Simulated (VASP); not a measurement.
Write the native input for VASP 6.6.1 that does the following.

| Quantity | Value |
| --- | --- |
| Task | single point |
| Functional | r2SCAN |
| Potentials or basis | VASP PAW PBE potentials, release 64 (Ge_d) |
| Cutoff | 450 eV |
| k mesh | 12 × 12 × 1 |
| Occupations | gaussian, width 0.03 eV |
| Spin | no spin polarisation |
| Dipole correction | yes |
| Further INCAR settings | ALGO = Normal; EDIFF = 1e-06; NBANDS = 21 |

System: Ge, a sheet with vacuum.

```
CELL_PARAMETERS angstrom
3.97692 0.00000 0.00000
-1.98846 3.44411 0.00000
0.00000 0.00000 16.66101
ATOMIC_POSITIONS crystal
Ge 0.33333 0.66667 0.48016
Ge 0.66667 0.33333 0.51984
```

One way to write it, as run:

POSCAR

```
Ge
1.0
    3.9769175953      0.0000000000      0.0000000000
   -1.9884587976      3.4441116663      0.0000000000
    0.0000000000      0.0000000000     16.6610099050
Ge
2
Direct
    0.3333333333      0.6666666667      0.4801629700
    0.6666666667      0.3333333333      0.5198370300
```

INCAR.step1

```
SYSTEM = Ge
PREC = Accurate
ENCUT = 450
ISMEAR = 0
SIGMA = 0.03
LREAL = .FALSE.
LASPH = .TRUE.
NELM = 120
LDIPOL = .TRUE.
IDIPOL = 3
DIPOL = 0.5 0.5 0.500
NBANDS = 21
GGA = PE
ALGO = Normal
EDIFF = 1E-5
LWAVE = .TRUE.
LCHARG = .FALSE.
GGA_COMPAT = .FALSE.
NELMDL = -8
```

INCAR.step2

```
SYSTEM = Ge
PREC = Accurate
ENCUT = 450
EDIFF = 1E-6
ISMEAR = 0
SIGMA = 0.03
LREAL = .FALSE.
LASPH = .TRUE.
NELM = 120
ALGO = Normal
ISIF = 2
LWAVE = .FALSE.
LCHARG = .FALSE.
LDIPOL = .TRUE.
IDIPOL = 3
DIPOL = 0.5 0.5 0.500
METAGGA = R2SCAN
LMIXTAU = .TRUE.
NBANDS = 21
ISTART = 1
GGA_COMPAT = .FALSE.
```

KPOINTS

```
regular mesh
0
G
  12 12 1
  0 0 0
```

Potentials or basis: VASP PAW PBE potentials, release 64 (Ge_d).

The run is started by

```sh
$ cat potpaw_PBE.64/Ge_d/POTCAR > POTCAR
$ cp INCAR.step1 INCAR
$ mpirun -np 1 vasp_std > vasp.out
$ cp INCAR.step2 INCAR
$ mpirun -np 1 vasp_std > vasp.out
```

It gave:

| Item | Value |
| --- | --- |
| Largest force | 0.083 eV/Å |
| Band gap on the k mesh | zero (filled and empty bands touch) |

Caveat: the PAW data sets were made with another functional, which shifts forces and pressure a little.

Wall time 5.2 min on 1 thread of Intel Xeon 8481C (shared host), peak memory 0.34 GiB.
